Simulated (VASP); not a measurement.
Set up this calculation in VASP 6.6.1, as the native input.

```
Task                   : electric field gradients
Functional             : PBE
Potentials or basis    : VASP PAW PBE potentials, release 64 (V_sv)
Cutoff                 : 520 eV
k mesh                 : 16 × 16 × 16
Occupations            : fermi-dirac, width 0.05 eV
Spin                   : collinear spin, ferromagnetic start
Starting moments       : [1.5] μB
Dipole correction      : no
Further INCAR settings : ALGO = Normal; EDIFF = 1e-08; NBANDS = 16
```

The structure of V lies in POSCAR:

```
V
1.0
   -1.4837255719      1.4837255719      1.4837255719
    1.4837255719     -1.4837255719      1.4837255719
    1.4837255719      1.4837255719     -1.4837255719
V
1
Direct
    0.0000000000      0.0000000000      0.0000000000
```

The input as run:

INCAR

```
ALGO     = Normal         # electronic algorithm
EDIFF    = 1E-8           # SCF threshold, eV
ENCUT    = 520            # plane-wave cutoff, eV
GGA      = PE             # functional
ISIF     = 2              # what is computed and relaxed
ISMEAR   = -1             # smearing method
ISPIN    = 2              # spin polarisation
LASPH    = T              # aspherical terms in the spheres
LCHARG   = F              # write CHGCAR
LEFG     = T            
LMAXMIX  = 4              # l up to which the mixer works
LORBIT   = 11             # projections on sites
LREAL    = F              # projectors in reciprocal space
LWAVE    = F              # write WAVECAR
MAGMOM   = 1.5            # initial moments
NBANDS   = 16             # bands
NELM     = 150            # most SCF steps
PREC     = Accurate       # precision mode
SIGMA    = 0.05           # smearing width, eV
```

KPOINTS

```
k-points
0
Gamma
  16 16 16
```

Potentials or basis: VASP PAW PBE potentials, release 64 (V_sv).

Run with:

```sh
$ cat potpaw_PBE.64/V_sv/POTCAR > POTCAR
$ mpirun -np 1 vasp_std > vasp.out
```

It gave:

```yaml
Pressure: 6.1 GPa
Net_moment: 0.00 μB per cell
Largest_electric_field_gradient_by_atom: under 0.05 V/Å² on every atom
Valence_electrons_inside_the_program's_atomic_spheres: V 11.71
```

Caveat: the cell stands under pressure; the moments typed at the start vanished in this run.

Wall time 51 s on 1 thread of AMD EPYC 7R13, on a shared host, peak memory 0.16 GiB.
